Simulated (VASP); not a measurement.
# LuGe3O (P4/mmm) in VASP: relaxation of cell and atoms with PBE

Aim: the relaxation of cell and atoms of LuGe3O with PBE.

Everything below comes from runs of VASP 6.6.1. Logs are shortened: lines on timing, memory, paths and dates and some standing lists are left out, and cuts for length are marked.

## (1) The cell of the first run

Symmetry: P4/mmm, No. 123, tetragonal system. The conventional cell has a = 3.814 Å, b = 3.814 Å, c = 6.531 Å, α = 90.00°, β = 90.00°, γ = 90.00°. Lu (site symmetry 4/mmm) has 4 O at 2.70 Å and 10 Ge at 3.27 to 3.41 Å within 3.6 Å. Within 2.8 Å of Ge (site symmetry 4mm) lie 1 O at 2.09 Å and 1 Ge at 2.34 Å. Within 3.9 Å of Ge (site symmetry 4/mmm) lie 12 Ge at 2.94 to 3.81 Å and 2 Lu at 3.27 Å. O (site symmetry 4/mmm) has 2 Ge at 2.09 Å and 4 Lu at 2.70 Å within 2.8 Å.

The cell was generated, and may not be a known phase.

## (2) Relaxation of cell and atoms, PBE

INCAR reads:

```
SYSTEM = LuGe3O
PREC     = Accurate       ! precision mode
ENCUT    = 1340           ! plane-wave cutoff, eV
EDIFF    = 1E-7           ! SCF threshold, eV
ISMEAR   = 0              ! smearing method
SIGMA    = 0.1            ! smearing width, eV
LREAL    = .False.        ! projectors in reciprocal space
LASPH    = .True.         ! aspherical terms in the spheres
NELM     = 120            ! most SCF steps
ALGO     = Normal         ! electronic algorithm
ISIF     = 3              ! what is computed and relaxed
LWAVE    = .False.        ! write WAVECAR
LCHARG   = .False.        ! write CHGCAR
GGA      = PE             ! functional
IBRION   = 2              ! ionic algorithm
NSW      = 90             ! ionic steps
EDIFFG   = -0.04          ! ionic threshold
GGA_COMPAT= .False.      
NELMIN   = 4
```

KPOINTS reads:

```
regular mesh
0
Gamma
  4 4 4
  0 0 0
```

POSCAR reads:

```
LuGe3O
1.0
    3.8139084400      0.0000000000      0.0000000000
    0.0000000000      3.8139084400      0.0000000000
    0.0000000000      0.0000000000      6.5307976800
Lu Ge O
1 3 1
Direct
    0.0000000000      0.0000000000      0.0000000000
    0.5000000000      0.5000000000      0.3206239200
    0.5000000000      0.5000000000      0.6793760800
    0.0000000000      0.0000000000      0.5000000000
    0.5000000000      0.5000000000      0.0000000000
```

Potentials or basis: VASP PAW PBE potentials, release 64 (Lu, Ge_d, O_h).

Launch:

```
cat potpaw_PBE.64/Lu/POTCAR potpaw_PBE.64/Ge_d/POTCAR potpaw_PBE.64/O_h/POTCAR > POTCAR
mpirun -np 1 vasp_std > vasp.out
```

OUTCAR:

```text
SYSTEM = LuGe3O
   PREC = Accurate
   ENCUT = 1340
   EDIFF = 1E-7
   ISMEAR = 0
   LREAL = .False.
   LASPH = .True.
   NELM = 120
   ISIF = 3
   GGA = PE
   IBRION = 2
   NSW = 90
   EDIFFG = -0.04
   NELMIN = 4

 ion  position               nearest neighbor table
   1  0.000  0.000  0.000-   4 3.27   4 3.27
   2  0.500  0.500  0.321-   5 2.09   3 2.34
   3  0.500  0.500  0.679-   5 2.09   2 2.34
   4  0.000  0.000  0.500-   1 3.27   1 3.27
   5  0.500  0.500  0.000-   2 2.09   3 2.09

  LATTYP: Found a simple tetragonal cell.
 ALAT       =     3.8139084400
 C/A-ratio  =     1.7123635197

  Lattice vectors:

 A1 = (   3.8139084400,   0.0000000000,   0.0000000000)
 A2 = (   0.0000000000,   3.8139084400,   0.0000000000)
 A3 = (   0.0000000000,   0.0000000000,   6.5307976800)

Analysis of symmetry for initial positions (statically):
=====================================================================
 Subroutine PRICEL returns:
 Original cell was already a primitive cell.

 Routine SETGRP: Setting up the symmetry group for a
 simple tetragonal supercell.

 Subroutine GETGRP returns: Found 16 space group operations
 (whereof 16 operations were pure point group operations)
 out of a pool of 16 trial point group operations.

The static configuration has the point symmetry D_4h.

Analysis of symmetry for dynamics (positions and initial velocities):
=====================================================================
 Subroutine PRICEL returns:
 Original cell was already a primitive cell.

 Routine SETGRP: Setting up the symmetry group for a
 simple tetragonal supercell.

 Subroutine GETGRP returns: Found 16 space group operations
 (whereof 16 operations were pure point group operations)
 out of a pool of 16 trial point group operations.

The dynamic configuration has the point symmetry D_4h.

 Subroutine INISYM returns: Found 16 space group operations
 (whereof 16 operations are pure point group operations),
 and found     1 'primitive' translations

----------------------------------------------------------------------------------------

                                     Primitive cell

  volume of cell :      94.9963

  direct lattice vectors                    reciprocal lattice vectors
     3.813908440  0.000000000  0.000000000     0.262198219  0.000000000  0.000000000
     0.000000000  3.813908440  0.000000000     0.000000000  0.262198219  0.000000000
     0.000000000  0.000000000  6.530797680     0.000000000  0.000000000  0.153120652

  length of vectors
     3.813908440  3.813908440  6.530797680     0.262198219  0.262198219  0.153120652

  position of ions in fractional coordinates (direct lattice)
     0.000000000  0.000000000  0.000000000
     0.500000000  0.500000000  0.320623920
     0.500000000  0.500000000  0.679376080
     0.000000000  0.000000000  0.500000000
     0.500000000  0.500000000  0.000000000

  ion indices of the primitive-cell ions
   primitive index   ion index
                 1           1
                 2           2
                 3           3
                 4           4
                 5           5

----------------------------------------------------------------------------------------

 KPOINTS: regular mesh

Automatic generation of k-mesh.
 Grid dimensions read from file:
 generate k-points for:    4    4    4

 Generating k-lattice:

  Cartesian coordinates                     Fractional coordinates (reciprocal lattice)
     0.065549555  0.000000000  0.000000000     0.250000000  0.000000000  0.000000000
     0.000000000  0.065549555  0.000000000     0.000000000  0.250000000  0.000000000
     0.000000000  0.000000000  0.038280163     0.000000000  0.000000000  0.250000000

  Length of vectors
     0.065549555  0.065549555  0.038280163

  Shift w.r.t. Gamma in fractional coordinates (k-lattice)
     0.000000000  0.000000000  0.000000000

 Subroutine IBZKPT returns following result:
 ===========================================

 Found     18 irreducible k-points:

 Following reciprocal coordinates:
            Coordinates               Weight
  0.000000  0.000000  0.000000      1.000000
  0.250000  0.000000  0.000000      4.000000
  0.500000  0.000000  0.000000      2.000000
  0.250000  0.250000  0.000000      4.000000
  0.500000  0.250000  0.000000      4.000000
  0.500000  0.500000  0.000000      1.000000
[... 10 lines left out ...]
  0.500000  0.250000  0.500000      4.000000
  0.500000  0.500000  0.500000      1.000000
   k-points           NKPTS =     18   k-points in BZ     NKDIM =     18   number of bands    NBANDS=     43
   number of dos      NEDOS =    301   number of ions     NIONS =      5
   total plane-waves  NPLWV = 184320
   dimension x,y,z NGX =    48 NGY =   48 NGZ =   80
   dimension x,y,z NGXF=    96 NGYF=   96 NGZF=  160
   ions per type =               1   3   1
   NGX,Y,Z   is equivalent  to a cutoff of  20.92, 20.92, 20.36 a.u.
   NGXF,Y,Z  is equivalent  to a cutoff of  41.85, 41.85, 40.73 a.u.
 SYSTEM =  LuGe3O
   PREC   = accura    normal or accurate (medium, high low for compatibility)
   ISTART =      0    job   : 0-new  1-cont  2-samecut
   ICHARG =      2    charge: 1-file 2-atom 10-const
   ISPIN  =      1    spin polarized calculation?
   LNONCOLLINEAR =      F non collinear calculations
   LSORBIT =      F    spin-orbit coupling
   LASPH  =      T    aspherical Exc in radial PAW
   ENCUT  = 1340.0 eV  98.49 Ry    9.92 a.u.  11.38 11.38 19.49*2*pi/ulx,y,z
   NELM   =    120;   NELMIN=  4; NELMDL= -5     # of ELM steps
   EDIFF  = 0.1E-06   stopping-criterion for ELM
   LREAL  =      F    real-space projection
   EDIFFG = -.4E-01   stopping-criterion for IOM
   NSW    =     90    number of steps for IOM
   IBRION =      2    ionic relax: 0-MD 1-quasi-New 2-CG
   NFREE  =      1    steps in history (QN), initial steepest desc. (CG)
   ISIF   =      3    stress and relaxation
   ISYM   =      2    0-nonsym 1-usesym 2-fastsym
   POTIM  = 0.5000    time-step for ionic-motion
   TEBEG  =    0.0;   TEEND  =   0.0 temperature during run
   PSTRESS=    0.0 pullay stress
   NELECT =      73.0000    total number of electrons
   NUPDOWN=      -1.0000    fix difference up-down
   EMIN   =  10.00;   EMAX   =-10.00  energy-range for DOS
   EFERMI =   0.00;   METHOD = LEGACY
   ISMEAR =     0;   SIGMA  =   0.10  broadening in eV -4-tet -1-fermi 0-gaus
   EFERMI_NEDOS =   21; number of points for ismear=-14 and -15
   IALGO  =     38    algorithm
   IMIX   =      4    mixing-type and parameters
     AMIX     =   0.40;   BMIX     =  1.00
     AMIX_MAG =   1.60;   BMIX_MAG =  1.00
  volume/ion in A,a.u.               =      19.00       128.21
  Fermi-wavevector in a.u.,A,eV,Ry     =   1.499501  2.833647 30.592759  2.248504
  Thomas-Fermi vector in A             =   2.611123
   LORBIT       =      0    0 simple, 1 ext, 2 COOP (PROOUT), +10 PAW based schemes
   GGA     = PE    functional components
   LHFCALC =     F    Hartree Fock is set to
   AEXX    =    0.0000 exact exchange contribution
   IVDW    =     0    specifies the selected vdW correction
   LEPSILON=     F    determine dielectric tensor
   LRPA    =     F    only Hartree local field effects (RPA)
 conjugate gradient relaxation of ions
 non-spin polarized calculation
 Gauss-broadening in eV      SIGMA  =   0.10
  energy-cutoff  :     1340.00
  volume of cell :       95.00
 maximum number of plane-waves:     10606
 NGX is ok and might be reduce to    48

--------------------------------------- Ionic step        1  -------------------------------------------

 number of electron      73.0000003 magnetization

 Free energy of the ion-electron system (eV)
  ---------------------------------------------------
  ext. energy  EPLUGINS =         0.00000000
  ---------------------------------------------------
  free energy    TOTEN  =       -25.00438454 eV

  energy without entropy =      -24.99347915  energy(sigma->0) =      -24.99893185

------------------------ aborting loop because EDIFF is reached ----------------------------------------

  FORCE on cell =-STRESS in cart. coord.  units (eV):
  Direction    XX          YY          ZZ          XY          YZ          ZX
  --------------------------------------------------------------------------------------
  -------------------------------------------------------------------------------------
  Total       -4.6654068     -4.6654068      6.0862401      0.0000000      0.0000000      0.0000000
  in kB      -78.6852529    -78.6852529    102.6485719      0.0000000      0.0000000      0.0000000
  external PRESSURE =     -18.2406447 kB  Pullay stress =       0.0000000 kB
[... 98 lines left out ...]
  FREE ENERGIE OF THE ION-ELECTRON SYSTEM (eV)
  ---------------------------------------------------
  free  energy   TOTEN  =       -26.4764249285 eV

  energy  without entropy=      -26.4664719507  energy(sigma->0) =      -26.47144844

[... ionic steps 4 to 19 ...]

--------------------------------------- Ionic step       20  -------------------------------------------

 number of electron      73.0000004 magnetization

------------------------ aborting loop because EDIFF is reached ----------------------------------------

  FORCE on cell =-STRESS in cart. coord.  units (eV):
  Direction    XX          YY          ZZ          XY          YZ          ZX
  --------------------------------------------------------------------------------------
  -------------------------------------------------------------------------------------
  Total       -0.3991908     -0.3991908     -0.4085300      0.0000000      0.0000000     -0.0000000
  in kB       -6.7788370     -6.7788370     -6.9374302      0.0000000      0.0000000     -0.0000000
  external PRESSURE =      -6.8317014 kB  Pullay stress =       0.0000000 kB
[... 63 lines left out ...]
  energy  without entropy=      -27.1149740951  energy(sigma->0) =      -27.12022946

--------------------------------------- Ionic step       22  -------------------------------------------

 number of electron      72.9999993 magnetization

 Free energy of the ion-electron system (eV)
  ---------------------------------------------------
  ext. energy  EPLUGINS =         0.00000000
  ---------------------------------------------------
  free energy    TOTEN  =       -27.12609297 eV

  energy without entropy =      -27.11542433  energy(sigma->0) =      -27.12075865

 E-fermi :   5.5315     XC(G=0): -10.9962

 val. band max:        5.5176393660   @ k =   0.5000   0.5000   0.2500
 cond. band min:       5.5611345862   @ k =   0.2500   0.2500   0.5000
 fundamental gap:      0.0434952202
 Fermi energy:         5.5314649504

 k-point     1 :       0.0000    0.0000    0.0000
  band No.  band energies     occupation
      1     -51.4537      2.00000
      2     -22.2845      2.00000
      3     -21.9004      2.00000
      4     -21.9004      2.00000
      5     -19.5117      2.00000
      6     -19.4520      2.00000
[... 849 lines left out ...]
  FREE ENERGIE OF THE ION-ELECTRON SYSTEM (eV)
  ---------------------------------------------------
  free  energy   TOTEN  =       -27.1260929738 eV

  energy  without entropy=      -27.1154243292  energy(sigma->0) =      -27.12075865

 reached required accuracy - stopping structural energy minimisation
```

Run time: 2.1 h. Hardware: 1 thread of Intel Xeon Platinum 8488C (Sapphire Rapids), shared host; peak memory 0.76 GiB.

Results:

* Free energy: -27.1261 eV
* Relaxed volume: 18.80 Å³/atom
* Relaxed cell: a = 3.143 Å, b = 3.143 Å, c = 9.514 Å, α = 90.00°, β = 90.00°, γ = 90.00°
* Space group after relaxing (to 0.1 Å): P4/mmm (No. 123)
* Pressure after relaxing: 0.0 GPa
* Largest force after relaxing: 0.005 eV/Å
* Band gap on the k mesh: zero (an odd number of electrons rules out a gap without spin polarisation)

Forces on the atoms (eV/Å):
```
Lu   0.000  0.000  0.000
Ge   0.000  0.000 -0.005
Ge   0.000  0.000  0.005
Ge   0.000  0.000  0.000
O    0.000  0.000  0.000
```

Final structure:
```
CELL_PARAMETERS angstrom
3.14299 0.00000 0.00000
0.00000 3.14299 0.00000
0.00000 0.00000 9.51379
ATOMIC_POSITIONS crystal
Lu 0.00000 0.00000 0.00000
Ge 0.50000 0.50000 0.29851
Ge 0.50000 0.50000 0.70149
Ge 0.00000 0.00000 0.50000
O 0.50000 0.50000 0.00000
```

Levels at points of the mesh, in eV from the Fermi level:
| k point | band 32 | band 33 | band 34 | band 35 | band 36 | band 37 | band 38 | band 39 | band 40 | band 41 |
| --- | --- | --- | --- | --- | --- | --- | --- | --- | --- | --- |
| (0.00, 0.00, 0.00) | -3.82 | -3.82 | -1.43 | -1.02 | -0.36 | 1.80 | 1.80 | 3.13 | 3.13 | 3.68 |
| (0.50, 0.00, 0.00) | -5.47 | -5.45 | -4.72 | -3.46 | -2.23 | 0.99 | 1.96 | 2.98 | 3.97 | 4.14 |
| (0.50, 0.50, 0.00) | -4.81 | -4.07 | -4.07 | -3.97 | -2.26 | -2.26 | 0.12 | 0.17 | 1.09 | 1.09 |
| (0.00, 0.00, 0.50) | -3.82 | -3.82 | -3.35 | -1.02 | 1.71 | 1.71 | 1.77 | 2.73 | 3.71 | 3.85 |
| (0.50, 0.00, 0.50) | -5.51 | -5.45 | -4.77 | -2.50 | -1.85 | 0.18 | 0.59 | 3.00 | 4.48 | 4.61 |
| (0.50, 0.50, 0.50) | -4.77 | -4.25 | -4.19 | -4.19 | -1.79 | -1.79 | -0.43 | -0.43 | -0.12 | 0.82 |

Caveat: the k points lie up to 0.50 Å⁻¹ apart in the final cell, too coarse for converged energies and pressures of a metal; a cell axis changed by over 15 % at a fixed basis, so the end point is rough; spin-orbit coupling is left out, which moves the levels of the heavy elements; an odd number of electrons without spin polarisation forces a metal; a magnetic or distorted state may lie lower.

The gap in the log of VASP goes by the Fermi energy; the results here count the filled bands.